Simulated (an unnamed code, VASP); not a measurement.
## One calculation of ZrSe2, two programs

```
Zr Se
1.0
     3.78939    0.00000    0.00000
    -1.89469    3.28170    0.00000
     0.00000    0.00000    6.18068
Zr Se
1 2
Direct
  0.00000 0.00000 0.00000
  0.33333 0.66667 0.25375
  0.66667 0.33333 0.74625
```

Alike in both runs: task single point; functional PBE-based screened hybrid with a share of 0.4 of exact exchange and HFSCREEN = 0.2078; k mesh 6 × 6 × 2; no spin polarisation.

```csv
,VASP,unnamed code
version,VASP 6.6.1,unnamed code
potentials or method,"VASP PAW PBE potentials, release 64 (Zr_sv, Se)",plane waves
plane-wave cutoff (eV),400,420
occupations,"gaussian, width 0.01 eV",fixed
valence electrons in the cell,24,44
```

VASP gave:

```
gap on the k mesh at the Fermi level (eV)                     : 1.44
pressure (GPa)                                                : -0.6
traceless stress, the component that is largest in VASP (GPa) : 0.12
rms of the force components (eV/Å)                            : 0.148
```

Problem. What did the unnamed code give for the same quantities?

Solution. gap on the k mesh at the Fermi level (eV): 1.42; pressure (GPa): -0.3; traceless stress, the component that is largest in VASP (GPa): 0.18; rms of the force components (eV/Å): 0.129.

VASP's potentials were made for PBE, not for PBE-based screened hybrid. Atom by atom the forces differ by 0.019 eV/Å (rms over components). VASP's potentials hold 24 valence electrons a cell and the unnamed code's 44, so a difference there can come from the potentials and not from the codes. The unnamed code's warnings: stress exchange threshold loose, stress scf threshold loose.

The k mesh is coarse, so the values compare programs but aren't converged.

Cost of the runs:

- unnamed code: 32 s of wall time on 4 threads of an Arm Neoverse N1, started by `dft run input.yaml --threads 4 --pin off --max-ram 3686MiB --backend cpu --events-out ev --progress --plain --runs-dir out`.

Each run was timed once on a host shared with other jobs, which can slow it. A run may also have computed things that aren't shown. The unnamed code was a development build.
